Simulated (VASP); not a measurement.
# Mn3Zn11 in VASP: single point with PBE

Aim: the single point of Mn3Zn11 with PBE.

Program: VASP 6.6.1. These are calculated values, not measurements. Logs are shortened: lines on timing, memory, paths and dates and some standing lists are left out, and cuts for length are marked.

## Step 1: The cell of the first run

The cell holds a slab with vacuum, 14 atoms: a = 3.860 Å, b = 3.860 Å, c = 26.580 Å, α = 90.00°, β = 90.00°, γ = 90.00°.

## Step 2: Single point, PBE, collinear spin, ferromagnetic start

File INCAR:

```
  PREC = Accurate
  ENCUT = 400
  EDIFF = 1E-6
  ISMEAR = 1
  SIGMA = 0.1
  LREAL = False
  LASPH = True
  NELM = 200
  ALGO = Normal
  ISIF = 2
  LWAVE = False
  LCHARG = False
  ISPIN = 2
  MAGMOM = 0 0 0 0 0 0 0 0 0 0 0 4 4 4
  LORBIT = 11
  LMAXMIX = 4
  LDIPOL = True
  IDIPOL = 3
  DIPOL = 0.5 0.5 0.500
  GGA = PE
  NBANDS = 102
  GGA_COMPAT = False
  NELMDL = -8
```

File KPOINTS:

```
Automatic mesh
0
Gamma
  5 5 1
```

File POSCAR:

```
Mn3Zn11
1.0
    3.8600000000      0.0000000000      0.0000000000
    0.0000000000      3.8600000000      0.0000000000
    0.0000000000      0.0000000000     26.5800000000
Zn Mn
11 3
Direct
    0.0000000000      0.5000000000      0.2821670429
    0.5000000000      0.0000000000      0.2821670429
    0.5000000000      0.5000000000      0.3547780286
    0.0000000000      0.5000000000      0.4273890143
    0.5000000000      0.0000000000      0.4273890143
    0.5000000000      0.5000000000      0.5000000000
    0.0000000000      0.5000000000      0.5726109857
    0.5000000000      0.0000000000      0.5726109857
    0.5000000000      0.5000000000      0.6452219714
    0.0000000000      0.5000000000      0.7178329571
    0.5000000000      0.0000000000      0.7178329571
    0.0000000000      0.0000000000      0.3547780286
    0.0000000000      0.0000000000      0.5000000000
    0.0000000000      0.0000000000      0.6452219714
```

Potentials or basis: VASP PAW PBE potentials, release 64 (Zn, Mn_pv).

Command:

```
cat potpaw_PBE.64/Zn/POTCAR potpaw_PBE.64/Mn_pv/POTCAR > POTCAR
mpirun -np 1 vasp_std > vasp.out
```

OUTCAR:

```text
PREC = Accurate
   ENCUT = 400
   EDIFF = 1E-6
   ISMEAR = 1
   LREAL = False
   LASPH = True
   NELM = 200
   ISIF = 2
   ISPIN = 2
   LORBIT = 11
   GGA = PE
   NELMDL = -8

 ion  position               nearest neighbor table
   1  0.000  0.500  0.282-   3 2.73  12 2.73  12 2.73   3 2.73   2 2.73   2 2.73   2 2.73   2 2.73

   2  0.500  0.000  0.282-   3 2.73  12 2.73   3 2.73  12 2.73   1 2.73   1 2.73   1 2.73   1 2.73

   3  0.500  0.500  0.355-   4 2.73   5 2.73   5 2.73   4 2.73   2 2.73   1 2.73   1 2.73   2 2.73
                            12 2.73  12 2.73  12 2.73  12 2.73
   4  0.000  0.500  0.427-   3 2.73  12 2.73  12 2.73   3 2.73   6 2.73  13 2.73  13 2.73   6 2.73
                             5 2.73   5 2.73   5 2.73   5 2.73
   5  0.500  0.000  0.427-   3 2.73  12 2.73   3 2.73  12 2.73   6 2.73   6 2.73  13 2.73  13 2.73
                             4 2.73   4 2.73   4 2.73   4 2.73
   6  0.500  0.500  0.500-   4 2.73   5 2.73   7 2.73   8 2.73   5 2.73   8 2.73   4 2.73   7 2.73
                            13 2.73  13 2.73  13 2.73  13 2.73
   7  0.000  0.500  0.573-   9 2.73  14 2.73  14 2.73   9 2.73  13 2.73  13 2.73   6 2.73   6 2.73
                             8 2.73   8 2.73   8 2.73   8 2.73
   8  0.500  0.000  0.573-   9 2.73  14 2.73   9 2.73  14 2.73   6 2.73  13 2.73  13 2.73   6 2.73
                             7 2.73   7 2.73   7 2.73   7 2.73
   9  0.500  0.500  0.645-   7 2.73   8 2.73   8 2.73   7 2.73  10 2.73  11 2.73  11 2.73  10 2.73
[... 5 lines left out ...]
  12  0.000  0.000  0.355-   4 2.73   5 2.73   4 2.73   5 2.73   1 2.73   1 2.73   2 2.73   2 2.73
                             3 2.73   3 2.73   3 2.73   3 2.73
  13  0.000  0.000  0.500-   4 2.73   5 2.73   7 2.73   8 2.73   4 2.73   7 2.73   5 2.73   8 2.73
                             6 2.73   6 2.73   6 2.73   6 2.73
  14  0.000  0.000  0.645-   7 2.73   8 2.73   7 2.73   8 2.73  10 2.73  10 2.73  11 2.73  11 2.73
                             9 2.73   9 2.73   9 2.73   9 2.73

  LATTYP: Found a simple tetragonal cell.
 ALAT       =     3.8600000000
 C/A-ratio  =     6.8860103627

  Lattice vectors:

 A1 = (   3.8600000000,   0.0000000000,   0.0000000000)
 A2 = (   0.0000000000,   3.8600000000,   0.0000000000)
 A3 = (   0.0000000000,   0.0000000000,  26.5800000000)

Analysis of symmetry for initial positions (statically):
=====================================================================
 Subroutine PRICEL returns:
 Original cell was already a primitive cell.

 Routine SETGRP: Setting up the symmetry group for a
 simple tetragonal supercell.

 Subroutine GETGRP returns: Found 16 space group operations
 (whereof 16 operations were pure point group operations)
 out of a pool of 16 trial point group operations.

The static configuration has the point symmetry D_4h.

Analysis of symmetry for dynamics (positions and initial velocities):
=====================================================================
 Subroutine PRICEL returns:
 Original cell was already a primitive cell.

 Routine SETGRP: Setting up the symmetry group for a
 simple tetragonal supercell.

 Subroutine GETGRP returns: Found 16 space group operations
 (whereof 16 operations were pure point group operations)
 out of a pool of 16 trial point group operations.

The dynamic configuration has the point symmetry D_4h.

Analysis of structural, dynamic, and magnetic symmetry:
=====================================================================
 Subroutine PRICEL returns:
 Original cell was already a primitive cell.

 Routine SETGRP: Setting up the symmetry group for a
 simple tetragonal supercell.

 Subroutine GETGRP returns: Found 16 space group operations
 (whereof 16 operations were pure point group operations)
 out of a pool of 16 trial point group operations.

The overall configuration has the point symmetry D_4h.

 Subroutine INISYM returns: Found 16 space group operations
 (whereof 16 operations are pure point group operations),
 and found     1 'primitive' translations

----------------------------------------------------------------------------------------

                                     Primitive cell

  volume of cell :     396.0314

  direct lattice vectors                    reciprocal lattice vectors
     3.860000000  0.000000000  0.000000000     0.259067358  0.000000000  0.000000000
[... 107 lines left out ...]
   EFERMI_NEDOS =   21; number of points for ismear=-14 and -15
   IALGO  =     38    algorithm
   IMIX   =      4    mixing-type and parameters
     AMIX     =   0.40;   BMIX     =  1.00
     AMIX_MAG =   1.60;   BMIX_MAG =  1.00
  volume/ion in A,a.u.               =      28.29       190.90
  Fermi-wavevector in a.u.,A,eV,Ry     =   1.237363  2.338276 20.831422  1.531066
  Thomas-Fermi vector in A             =   2.371933
   LORBIT       =     11    0 simple, 1 ext, 2 COOP (PROOUT), +10 PAW based schemes
   GGA     = PE    functional components
   LHFCALC =     F    Hartree Fock is set to
   AEXX    =    0.0000 exact exchange contribution
   IVDW    =     0    specifies the selected vdW correction
   LEPSILON=     F    determine dielectric tensor
   LRPA    =     F    only Hartree local field effects (RPA)
 spin polarized calculation
 Methfessel and Paxton  Order N= 1 SIGMA  =   0.10
  energy-cutoff  :      400.00
  volume of cell :      396.03
 maximum number of plane-waves:      7228
 NGX is ok and might be reduce to    28
   NGX = 13   NGY = 13   NGZ = 87

 number of electron     170.9999672 magnetization      10.1496666

 dipolmoment           0.000000      0.000000      0.000000 electrons x Angstroem

 number of electron     170.9999672 magnetization       9.4006107

 dipolmoment           0.000000      0.000000     -0.000000 electrons x Angstroem

 Free energy of the ion-electron system (eV)
  ---------------------------------------------------
  ext. energy  EPLUGINS =         0.00000000
  ---------------------------------------------------
  free energy    TOTEN  =       -37.55367970 eV

  energy without entropy =      -37.55591465  energy(sigma->0) =      -37.55442468

 E-fermi :   0.0833     XC(G=0):  -6.7799

 val. band max:        0.0725942610   @ k =   0.4000   0.2000   0.0000
 cond. band min:       0.1281450480   @ k =   0.2000   0.2000   0.0000
 fundamental gap:      0.0555507870
 Fermi energy:         0.0833111853

 spin component 1

 k-point     1 :       0.0000    0.0000    0.0000
  band No.  band energies     occupation
      1     -49.4095      1.00000
      2     -49.4095      1.00000
      3     -49.3651      1.00000
      4     -49.3651      1.00000
      5     -49.3651      1.00000
      6     -49.3651      1.00000
[... 589 lines left out ...]
     96       0.7610     -0.00000
     97       0.8402     -0.00000
 Fermi energy:         0.0833111853

 spin component 2

 k-point     1 :       0.0000    0.0000    0.0000
  band No.  band energies     occupation
      1     -46.0305      1.00000
      2     -46.0305      1.00000
      3     -46.0211      1.00000
      4     -46.0211      1.00000
      5     -46.0211      1.00000
      6     -46.0211      1.00000
[... 589 lines left out ...]
     96       1.8946     -0.00000
     97       1.9159     -0.00000
 [bands above 97 left out]

------------------------ aborting loop because EDIFF is reached ----------------------------------------

 vacuum level on the upper side and lower side of the slab       (xc-potential included)         0.005         0.005

  FORCE on cell =-STRESS in cart. coord.  units (eV):
  Direction    XX          YY          ZZ          XY          YZ          ZX
  --------------------------------------------------------------------------------------
  -------------------------------------------------------------------------------------
  Total       -5.2131468     -5.2131468     -2.8578557      0.0000000      0.0000000      0.0000000
  in kB      -21.0902124    -21.0902124    -11.5616891      0.0000000      0.0000000      0.0000000
  external PRESSURE =     -17.9140380 kB  Pullay stress =       0.0000000 kB

 VOLUME and BASIS-vectors are now :
 -----------------------------------------------------------------------------
  energy-cutoff  :      400.00
  volume of cell :      396.03
      direct lattice vectors                 reciprocal lattice vectors
     3.860000000  0.000000000  0.000000000     0.259067358  0.000000000  0.000000000
     0.000000000  3.860000000  0.000000000     0.000000000  0.259067358  0.000000000
     0.000000000  0.000000000 26.580000000     0.000000000  0.000000000  0.037622272

 POSITION                                       TOTAL-FORCE (eV/Angst)
 -----------------------------------------------------------------------------------
      0.00000      1.93000      7.50000         0.000000     -0.000000      0.086441
      1.93000      0.00000      7.50000        -0.000000      0.000000      0.086441
      1.93000      1.93000      9.43000         0.000000     -0.000000      0.169206
      0.00000      1.93000     11.36000         0.000000      0.000000      0.010137
      1.93000      0.00000     11.36000        -0.000000      0.000000      0.010137
      1.93000      1.93000     13.29000        -0.000000      0.000000      0.000000
      0.00000      1.93000     15.22000        -0.000000      0.000000     -0.010137
      1.93000      0.00000     15.22000        -0.000000      0.000000     -0.010137
      1.93000      1.93000     17.15000        -0.000000     -0.000000     -0.169206
      0.00000      1.93000     19.08000         0.000000      0.000000     -0.086441
      1.93000      0.00000     19.08000         0.000000      0.000000     -0.086441
      0.00000      0.00000      9.43000         0.000000     -0.000000     -0.207216
      0.00000      0.00000     13.29000        -0.000000      0.000000      0.000000
      0.00000      0.00000     17.15000        -0.000000      0.000000      0.207216
 -----------------------------------------------------------------------------------
    total drift:                                0.000000      0.000000      0.000000

  FREE ENERGIE OF THE ION-ELECTRON SYSTEM (eV)
  ---------------------------------------------------
  free  energy   TOTEN  =       -37.5536797039 eV

  energy  without entropy=      -37.5559146453  energy(sigma->0) =      -37.55442468

 vacuum level on the upper side and lower side of the slab         4.306         4.306

 total charge

# of ion       s       p       d       tot
------------------------------------------
    1        0.628   0.360   9.721  10.708
    2        0.628   0.360   9.721  10.708
    3        0.607   0.487   9.721  10.815
    4        0.597   0.496   9.719  10.812
    5        0.597   0.496   9.719  10.812
    6        0.599   0.492   9.720  10.812
    7        0.597   0.496   9.719  10.812
    8        0.597   0.496   9.719  10.812
    9        0.607   0.487   9.721  10.815
   10        0.628   0.360   9.721  10.708
   11        0.628   0.360   9.721  10.708
   12        0.274   6.203   5.061  11.538
   13        0.266   6.205   5.066  11.536
   14        0.274   6.203   5.061  11.538
--------------------------------------------------
tot          7.524  23.498 122.109 153.132

 magnetization (x)

# of ion       s       p       d       tot
------------------------------------------
    1       -0.021   0.012   0.003  -0.006
    2       -0.021   0.012   0.003  -0.006
    3       -0.024  -0.040   0.011  -0.053
    4       -0.036  -0.044   0.008  -0.072
    5       -0.036  -0.044   0.008  -0.072
    6       -0.029  -0.030   0.002  -0.058
    7       -0.036  -0.044   0.008  -0.072
    8       -0.036  -0.044   0.008  -0.072
    9       -0.024  -0.040   0.011  -0.053
   10       -0.021   0.012   0.003  -0.006
   11       -0.021   0.012   0.003  -0.006
   12        0.044   0.021   3.142   3.207
   13        0.040   0.012   3.137   3.188
   14        0.044   0.021   3.142   3.207
--------------------------------------------------
tot         -0.177  -0.183   9.486   9.126
```

Wall time 29 min (1 thread of Intel Xeon 8259CL, shared host); peak memory 0.6 GiB.

What came out:

```yaml
Free_energy: -37.5537 eV
Largest_force: 0.207 eV/Å
Net_moment: 9.40 μB per cell
Site_moments: Zn -0.01, -0.05, -0.07, -0.06 (each value once); Mn +3.21, +3.19 (each value once) μB
Valence_electrons_inside_the_program's_atomic_spheres: Zn 10.71, 10.81 (each value once); Mn 11.54
```

Forces in eV/Å, atoms in the order of the input:
```
Zn   0.000  0.000  0.086
Zn   0.000  0.000  0.086
Zn   0.000  0.000  0.169
Zn   0.000  0.000  0.010
Zn   0.000  0.000  0.010
Zn   0.000  0.000  0.000
Zn   0.000  0.000 -0.010
Zn   0.000  0.000 -0.010
Zn   0.000  0.000 -0.169
Zn   0.000  0.000 -0.086
Zn   0.000  0.000 -0.086
Mn   0.000  0.000 -0.207
Mn   0.000  0.000  0.000
Mn   0.000  0.000  0.207
```

Levels at points of the mesh, in eV from the Fermi level:
Spin up:
| k point | band 86 | band 87 | band 88 | band 89 | band 90 | band 91 | band 92 | band 93 | band 94 | band 95 |
| --- | --- | --- | --- | --- | --- | --- | --- | --- | --- | --- |
| (0.00, 0.00, 0.00) | -0.94 | -0.24 | 0.08 | 0.08 | 0.86 | 0.86 | 2.02 | 2.02 | 3.49 | 3.49 |
Spin down:
```
           k point  band 77  band 78  band 79  band 80  band 81  band 82
(0.00, 0.00, 0.00)    -0.27    -0.27    -0.16     0.37     0.37     0.40
```
